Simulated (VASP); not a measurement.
A run of VASP 6.6.1 is set up as follows.

The input INCAR:

```
PREC = Accurate
ENCUT = 500
EDIFF = 1E-7
ISMEAR = 0
SIGMA = 0.2
LREAL = False
LASPH = True
NELM = 120
ALGO = Normal
ISIF = 3
LWAVE = False
LCHARG = False
GGA = PE
IBRION = 2
NSW = 36
EDIFFG = -0.08
GGA_COMPAT = False
NELMIN = 4
```

File KPOINTS:

```
regular mesh
0
Gamma
  4 4 3
```

Contents of POSCAR:

```
B4PdRu2
1.0
    4.2436520800      0.0000000000      0.0000000000
   -2.1218260400      3.6751105100      0.0000000000
    0.0000000000      0.0000000000      5.5064906300
B Ru Pd
4 2 1
Direct
    0.0000000000      0.0000000000      0.1548303100
    0.0000000000      0.0000000000      0.8451696900
    0.3333333300      0.6666666700      0.5000000000
    0.6666666700      0.3333333300      0.5000000000
    0.3333333300      0.6666666700      0.0000000000
    0.6666666700      0.3333333300      0.0000000000
    0.0000000000      0.0000000000      0.5000000000
```

Potentials or basis: VASP PAW PBE potentials, release 64 (B, Ru_pv, Pd).

Run with:

```bash
$ cat potpaw_PBE.64/B/POTCAR potpaw_PBE.64/Ru_pv/POTCAR potpaw_PBE.64/Pd/POTCAR > POTCAR
$ mpirun -np 1 vasp_std > vasp.out
```

Q: Estimate the space group after relaxing (to 0.1 Å).

A: P6/mmm (No. 191).

Q: Estimate the relaxed cell.

A: a = 3.991 Å, b = 3.991 Å, c = 5.883 Å, α = 90.00°, β = 90.00°, γ = 120.00°.

Stress tensor (GPa, compression positive):
```
-0.31  0.00  0.00
 0.00 -0.31  0.00
 0.00  0.00  0.24
```

Caveat: the k points lie up to 0.45 Å⁻¹ apart in the final cell, too coarse for converged energies and pressures of a metal.

Run time: the PBE cell relaxation behind this (7 atoms in its input) took 2.5 min (wall time) on one MPI rank of Intel Xeon 8481C. The host was shared with other jobs, which can slow a run.
